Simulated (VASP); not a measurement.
A run of VASP 6.6.1 is set up as follows.

INCAR

```
SYSTEM = Sc
PREC = Accurate ; ENCUT = 500
EDIFF = 1E-6 ; ISMEAR = 0
SIGMA = 0.1 ; LREAL = .False.
LASPH = .True. ; NELM = 120
ALGO = Normal ; ISIF = 2
LWAVE = .False. ; LCHARG = .False.
GGA = PS ; NBANDS = 30
GGA_COMPAT = .False.
```

KPOINTS

```
Automatic mesh
0
Gamma
  5 5 7
  0 0 0
```

The input POSCAR:

```
Sc
1.0
    4.7922439801      0.0000000000      0.0000000000
    0.0000000000      4.7922439801      0.0000000000
    0.0000000000      0.0000000000      3.2218469041
Sc
4
Direct
    0.0000000000      0.0000000000      0.0000000000
    0.5000000000      0.5000000000      0.0000000000
    0.0000000000      0.5000000000      0.6250000000
    0.5000000000      0.0000000000      0.3750000000
```

Potentials or basis: VASP PAW PBE potentials, release 64 (Sc_sv).

Command:

```console
$ cat potpaw_PBE.64/Sc_sv/POTCAR > POTCAR
$ mpirun -np 1 vasp_std > vasp.out
```

**Question.** Estimate the largest force.

**Answer.** 0.890 eV/Å.

**Question.** Predict the band gap on the k mesh.

**Answer.** Zero (bands 22 and 23 overlap by 1.16 eV).

**Question.** Estimate the pressure.

**Answer.** 16.5 GPa.

Stress tensor (GPa, compression positive):
```
18.80  0.00  0.00
 0.00 18.80  0.00
 0.00  0.00 12.01
```

Caveat: the stress differs along the axes, from 12 to 19 GPa; the PAW data sets were made with another functional, which shifts forces and pressure a little.

Timing: the PBEsol single point behind this (4 atoms in its input) took 44 s on one MPI rank of Intel Xeon 8481C. The host was shared with other jobs, which can slow a run.
